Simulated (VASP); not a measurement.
Input of a VASP 6.6.1 run:

File INCAR:

```
SYSTEM = EuO
PREC = Accurate
ENCUT = 600
EDIFF = 1E-6
ISMEAR = 0
SIGMA = 0.05
LREAL = .False.
LASPH = .True.
NELM = 200
ALGO = Normal
ISIF = 2
LWAVE = .False.
LCHARG = .True.
ISPIN = 2
MAGMOM = 7.38 0
LORBIT = 11
LMAXMIX = 6
LDAU = .True.
LDAUTYPE = 2
LDAUL = 3 -1
LDAUU = 3 0
LDAUJ = 0 0
LDAUPRINT = 1
GGA = PE
LELF = .True.
LVHAR = .True.
NBANDS = 22
GGA_COMPAT = .False.
```

Contents of KPOINTS:

```
regular mesh
0
Gamma
  10 10 10
  0 0 0
```

File POSCAR:

```
EuO
1.0
    0.0000000000      2.5635895367      2.5635895367
    2.5635895367      0.0000000000      2.5635895367
    2.5635895367      2.5635895367      0.0000000000
Eu O
1 1
Direct
    0.5000000000      0.5000000000      0.5000000000
    0.0000000000      0.0000000000      0.0000000000
```

Potentials or basis: VASP PAW PBE potentials, release 64 (Eu, O).

Run with:

```sh
$ cat potpaw_PBE.64/Eu/POTCAR potpaw_PBE.64/O/POTCAR > POTCAR
$ mpirun -np 1 vasp_std > vasp.out
```

Problem. What does it give for the band gap on the k mesh?

Solution. Zero (filled and empty bands overlap).

Problem. Predict the net moment.

Solution. 7.00 μB per cell.

Eigenvalues of the final occupation matrices:
```csv
site,spin,trace,eigenvalues
site 1 f,1,6.71,0.95 0.95 0.95 0.95 0.97 0.97 0.97
site 1 f,2,0.02,0.00 0.00 0.00 0.00 0.01 0.01 0.01
```

Caveat: spin-orbit coupling is left out, which moves the levels of the heavy elements; a cell with one magnetic atom can't hold antiferromagnetic order, which such compounds often take. The state reached can hang on the start; a lower one may exist.

Time and hardware: the PBE+U single point behind this (2 atoms in its input) took 2.1 min of wall time on one MPI rank of AMD EPYC 7R43 (Zen 3). The host was shared with other jobs.
